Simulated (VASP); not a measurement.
# SnO (Cm) in VASP: single point with PBEsol

Aim: the single point of SnO with PBEsol.

All numbers are computed with VASP 6.6.1; they aren't measurements. Logs are shortened: lines on timing, memory, paths and dates and some standing lists are left out, and cuts for length are marked.

### Step 1. The cell of the first run

It takes space group Cm (No. 8, monoclinic). Conventional cell: a = 5.381 Å, b = 5.381 Å, c = 9.745 Å, α = 90.00°, β = 90.00°, γ = 90.00°. Sn (site symmetry m) has 4 O at 2.22 Å within 2.9 Å. Within 2.9 Å of Sn (site symmetry m) lie 4 O at 2.22 Å. Sn (site symmetry m) has 4 O at 2.36 Å within 3.1 Å. Sn (site symmetry m) has 4 O at 2.22 Å within 2.9 Å. Within 2.9 Å of O (site symmetry 1) lie 4 Sn at 2.22 to 2.36 Å and 4 O at 2.69 Å. Within 2.9 Å of O (site symmetry 1) lie 4 Sn at 2.22 Å and 4 O at 2.69 Å.

### Step 2. Single point, PBEsol (the distance across one plane changed)

File INCAR:

```
SYSTEM = SnO
PREC = Accurate
ENCUT = 520
EDIFF = 1E-6
ISMEAR = 0
SIGMA = 0.15
LREAL = .False.
LASPH = .True.
NELM = 60
ALGO = Normal
ISIF = 2
LWAVE = .False.
LCHARG = .False.
GGA = PS
NBANDS = 50
```

File KPOINTS:

```
regular mesh
0
Gamma
  10 10 4
  0 0 0
```

File POSCAR:

```
SnO
1.0
   -2.6904553516      2.6904757566      0.0000000000
   -2.6904553516     -2.6904757566      0.0000000000
    0.0000000000      0.0000000000      9.7448200140
Sn O
4 4
Direct
    0.0008102959      0.9991897041      0.6645641387
    0.9991897041      0.0008102959      0.1773914665
    0.4991897041      0.5008102959      0.9152394029
    0.5008102959      0.4991897041      0.4280667306
    0.9992202976      0.5007797024      0.0591427624
    0.0007797023      0.4992202976      0.5463154347
    0.4992202977      0.0007797023      0.0591427624
    0.5007797024      0.9992202976      0.5463154347
```

Potentials or basis: VASP PAW PBE potentials, release 64 (Sn_d, O).

Started as:

```bash
cat potpaw_PBE.64/Sn_d/POTCAR potpaw_PBE.64/O/POTCAR > POTCAR
mpirun -np 1 vasp_std > vasp.out
```

OUTCAR:

```text
SYSTEM = SnO
   PREC = Accurate
   ENCUT = 520
   EDIFF = 1E-6
   ISMEAR = 0
   LREAL = .False.
   LASPH = .True.
   NELM = 60
   ISIF = 2
   GGA = PS

 ion  position               nearest neighbor table
   1  0.001  0.999  0.665-   8 2.22   6 2.22   8 2.22   6 2.22   4 3.54   4 3.54   4 3.54   4 3.54
                             3 3.63   3 3.63   3 3.63   3 3.64
   2  0.999  0.001  0.177-   7 2.22   5 2.22   5 2.22   7 2.22   4 3.63   4 3.63   4 3.63   4 3.64
                             3 3.71   3 3.71   3 3.71   3 3.71
   3  0.499  0.501  0.915-   7 2.36   5 2.36   5 2.36   7 2.36   1 3.63   1 3.63   1 3.63   1 3.64
                             2 3.71   2 3.71   2 3.71   2 3.71
   4  0.501  0.499  0.428-   6 2.22   8 2.22   8 2.22   6 2.22   1 3.54   1 3.54   1 3.54   1 3.54
                             2 3.63   2 3.63   2 3.63   2 3.64
   5  0.999  0.501  0.059-   2 2.22   2 2.22   3 2.36   3 2.36
   6  0.001  0.499  0.546-   1 2.22   4 2.22   1 2.22   4 2.22
   7  0.499  0.001  0.059-   2 2.22   2 2.22   3 2.36   3 2.36
   8  0.501  0.999  0.546-   1 2.22   4 2.22   1 2.22   4 2.22

  LATTYP: Found a simple tetragonal cell.
 ALAT       =     3.8048928757
 C/A-ratio  =     2.5611286131

  Lattice vectors:

 A1 = (  -2.6904553516,   2.6904757566,   0.0000000000)
 A2 = (  -2.6904553516,  -2.6904757566,   0.0000000000)
 A3 = (   0.0000000000,   0.0000000000,   9.7448200140)

Analysis of symmetry for initial positions (statically):
=====================================================================
 Subroutine PRICEL returns:
 Original cell was already a primitive cell.

 Routine SETGRP: Setting up the symmetry group for a
 simple tetragonal supercell.

 Subroutine GETGRP returns: Found  2 space group operations
 (whereof  2 operations were pure point group operations)
 out of a pool of 16 trial point group operations.

The static configuration has the point symmetry C_1h.

Analysis of symmetry for dynamics (positions and initial velocities):
=====================================================================
 Subroutine PRICEL returns:
 Original cell was already a primitive cell.

 Routine SETGRP: Setting up the symmetry group for a
 simple tetragonal supercell.

 Subroutine GETGRP returns: Found  2 space group operations
 (whereof  2 operations were pure point group operations)
 out of a pool of 16 trial point group operations.

The dynamic configuration has the point symmetry C_1h.

 Subroutine INISYM returns: Found  2 space group operations
[... 108 lines left out ...]
   NELM   =     60;   NELMIN=  2; NELMDL= -5     # of ELM steps
   EDIFF  = 0.1E-05   stopping-criterion for ELM
   LREAL  =      F    real-space projection
   EDIFFG = 0.1E-04   stopping-criterion for IOM
   NSW    =      0    number of steps for IOM
   IBRION =     -1    ionic relax: 0-MD 1-quasi-New 2-CG
   NFREE  =      0    steps in history (QN), initial steepest desc. (CG)
   ISIF   =      2    stress and relaxation
   ISYM   =      2    0-nonsym 1-usesym 2-fastsym
   POTIM  = 0.5000    time-step for ionic-motion
   TEBEG  =    0.0;   TEEND  =   0.0 temperature during run
   PSTRESS=    0.0 pullay stress
   NELECT =      80.0000    total number of electrons
   NUPDOWN=      -1.0000    fix difference up-down
   EMIN   =  10.00;   EMAX   =-10.00  energy-range for DOS
   EFERMI =   0.00;   METHOD = LEGACY
   ISMEAR =     0;   SIGMA  =   0.15  broadening in eV -4-tet -1-fermi 0-gaus
   EFERMI_NEDOS =   21; number of points for ismear=-14 and -15
   IALGO  =     38    algorithm
   IMIX   =      4    mixing-type and parameters
     AMIX     =   0.40;   BMIX     =  1.00
     AMIX_MAG =   1.60;   BMIX_MAG =  1.00
  volume/ion in A,a.u.               =      17.63       119.01
  Fermi-wavevector in a.u.,A,eV,Ry     =   1.355039  2.560653 24.982090  1.836132
  Thomas-Fermi vector in A             =   2.482160
   LORBIT       =      0    0 simple, 1 ext, 2 COOP (PROOUT), +10 PAW based schemes
   GGA     = PS    functional components
   LHFCALC =     F    Hartree Fock is set to
   AEXX    =    0.0000 exact exchange contribution
   IVDW    =     0    specifies the selected vdW correction
   LEPSILON=     F    determine dielectric tensor
   LRPA    =     F    only Hartree local field effects (RPA)
 non-spin polarized calculation
 Gauss-broadening in eV      SIGMA  =   0.15
  energy-cutoff  :      520.00
  volume of cell :      141.08
 maximum number of plane-waves:      3824
   NGX = 15   NGY = 15   NGZ = 37

 number of electron      79.9999992 magnetization

 Free energy of the ion-electron system (eV)
  ---------------------------------------------------
  ext. energy  EPLUGINS =         0.00000000
  ---------------------------------------------------
  free energy    TOTEN  =       -48.06092578 eV

  energy without entropy =      -48.05450920  energy(sigma->0) =      -48.05771749

 E-fermi :   6.8797     XC(G=0): -10.4858

 val. band max:        6.8757798352   @ k =   0.1000   0.1000   0.0000
 cond. band min:       6.8949711837   @ k =   0.1000   0.0000   0.0000
 fundamental gap:      0.0191913485
 Fermi energy:         6.8797260094

 k-point     1 :       0.0000    0.0000    0.0000
  band No.  band energies     occupation
      1     -15.1821      2.00000
      2     -14.8997      2.00000
      3     -14.8034      2.00000
      4     -14.8034      2.00000
      5     -14.7825      2.00000
      6     -14.7770      2.00000
[... 1261 lines left out ...]
     49      12.0730      0.00000
     50      13.5299      0.00000

 [... further k-points ...]
[... 5 lines left out ...]
  --------------------------------------------------------------------------------------
  -------------------------------------------------------------------------------------
  Total       -1.8744562     -1.8753275     -5.0194674      0.0000000     -0.0006797      0.0000000
  in kB      -21.2876238    -21.2975189    -57.0045512      0.0000000     -0.0077186      0.0000000
  external PRESSURE =     -33.1965646 kB  Pullay stress =       0.0000000 kB

 VOLUME and BASIS-vectors are now :
 -----------------------------------------------------------------------------
  energy-cutoff  :      520.00
  volume of cell :      141.08
      direct lattice vectors                 reciprocal lattice vectors
    -2.690455352  2.690475757  0.000000000    -0.185842147  0.185840738  0.000000000
    -2.690455352 -2.690475757  0.000000000    -0.185842147 -0.185840738  0.000000000
     0.000000000  0.000000000  9.744820014     0.000000000  0.000000000  0.102618622

 POSITION                                       TOTAL-FORCE (eV/Angst)
 -----------------------------------------------------------------------------------
     -2.69046     -2.68612      6.47606         0.000000     -0.003765     -0.203925
     -2.69046      2.68612      1.72865         0.000000      0.003998     -0.858176
     -2.69046     -0.00436      8.91884         0.000000      0.002814      2.792457
     -2.69046      0.00436      4.17143         0.000000     -0.003023     -0.476023
     -4.03568      1.34104      0.57634        -0.000674      0.001395     -0.997920
     -1.34523     -1.34104      5.32375         0.000222     -0.001407      0.370754
     -1.34523      1.34104      0.57634         0.000674      0.001395     -0.997920
     -4.03568     -1.34104      5.32375        -0.000222     -0.001407      0.370754
 -----------------------------------------------------------------------------------
    total drift:                               -0.000000     -0.000084     -0.001159

  FREE ENERGIE OF THE ION-ELECTRON SYSTEM (eV)
  ---------------------------------------------------
  free  energy   TOTEN  =       -48.0609257849 eV

  energy  without entropy=      -48.0545091968  energy(sigma->0) =      -48.05771749
```

OSZICAR:

```text
N       E                     dE             d eps       ncg     rms          rms(c)
DAV:   1     0.105712452867E+04    0.10571E+04   -0.37854E+04 12694   0.247E+03
DAV:   2     0.161668736187E+03   -0.89546E+03   -0.85557E+03 11908   0.697E+02
DAV:   3    -0.371859049881E+02   -0.19885E+03   -0.18942E+03 13252   0.249E+02
DAV:   4    -0.542013338678E+02   -0.17015E+02   -0.16693E+02 13904   0.761E+01
DAV:   5    -0.548179972818E+02   -0.61666E+00   -0.61488E+00 13316   0.150E+01    0.152E+01
DAV:   6    -0.481087570926E+02    0.67092E+01   -0.26381E+01 18738   0.523E+01    0.677E+00
DAV:   7    -0.481476799994E+02   -0.38923E-01   -0.45260E+00 12956   0.101E+01    0.369E+00
DAV:   8    -0.480901043073E+02    0.57576E-01   -0.83171E-01 17922   0.544E+00    0.125E+00
DAV:   9    -0.480590079837E+02    0.31096E-01   -0.10088E-01 18348   0.310E+00    0.344E-01
DAV:  10    -0.480608352858E+02   -0.18273E-02   -0.17741E-02 15190   0.120E+00    0.188E-01
DAV:  11    -0.480609336659E+02   -0.98380E-04   -0.18018E-03 16456   0.359E-01    0.703E-02
DAV:  12    -0.480609287971E+02    0.48688E-05   -0.59133E-04 14408   0.199E-01    0.284E-02
DAV:  13    -0.480609295987E+02   -0.80163E-06   -0.47560E-05 16728   0.608E-02    0.205E-02
DAV:  14    -0.480609257727E+02    0.38260E-05   -0.17352E-05 16270   0.323E-02    0.841E-03
DAV:  15    -0.480609257849E+02   -0.12240E-07   -0.33575E-06 12750   0.161E-02
   1 F= -.48060926E+02 E0= -.48057717E+02  d E =-.641659E-02
```

Wall time 7.5 min (1 thread of Intel Xeon Platinum 8488C (Sapphire Rapids), shared host); peak memory 0.63 GiB.

Results:

* Free energy: -48.0609 eV
* Pressure: -3.3 GPa
* Largest force: 2.792 eV/Å
* Band gap on the k mesh: zero (bands 40 and 41 overlap by 0.37 eV)

Forces on the atoms (eV/Å):
```
Sn   0.000 -0.004 -0.204
Sn   0.000  0.004 -0.858
Sn   0.000  0.003  2.792
Sn   0.000 -0.003 -0.476
O   -0.001  0.001 -0.998
O    0.000 -0.001  0.371
O    0.001  0.001 -0.998
O    0.000 -0.001  0.371
```

Stress tensor (GPa, compression positive):
```
-2.13  0.00  0.00
 0.00 -2.13  0.00
 0.00  0.00 -5.70
```

Levels at points of the mesh, in eV from the Fermi level:
| k point | band 37 | band 38 | band 39 | band 40 | band 41 | band 42 | band 43 | band 44 |
| --- | --- | --- | --- | --- | --- | --- | --- | --- |
| (0.00, 0.00, 0.00) | -2.33 | -2.30 | -2.30 | 0.02 | 1.89 | 2.16 | 2.60 | 2.60 |
| (0.50, 0.00, 0.00) | -2.91 | -2.84 | -1.85 | -1.58 | 2.10 | 2.34 | 3.28 | 3.29 |
| (0.50, 0.50, 0.00) | -2.05 | -1.84 | -1.78 | -1.56 | -0.34 | -0.34 | 2.09 | 2.09 |
| (0.00, 0.00, 0.50) | -2.30 | -2.30 | -0.72 | -0.57 | 1.57 | 2.00 | 2.93 | 2.93 |
| (0.50, 0.00, 0.50) | -2.60 | -2.45 | -2.10 | -1.89 | 2.19 | 2.42 | 3.17 | 3.19 |
| (0.50, 0.50, 0.50) | -2.29 | -2.01 | -1.84 | -1.56 | 0.28 | 0.28 | 0.96 | 0.96 |

Caveat: the cell differs from its parent crystal (the distance across one plane changed); the cell stands under tension; semilocal functionals underestimate gaps, and a narrow one can read as zero; the PAW data sets were made with another functional, which shifts forces and pressure a little; spin-orbit coupling is left out, which moves the levels of the heavy elements.
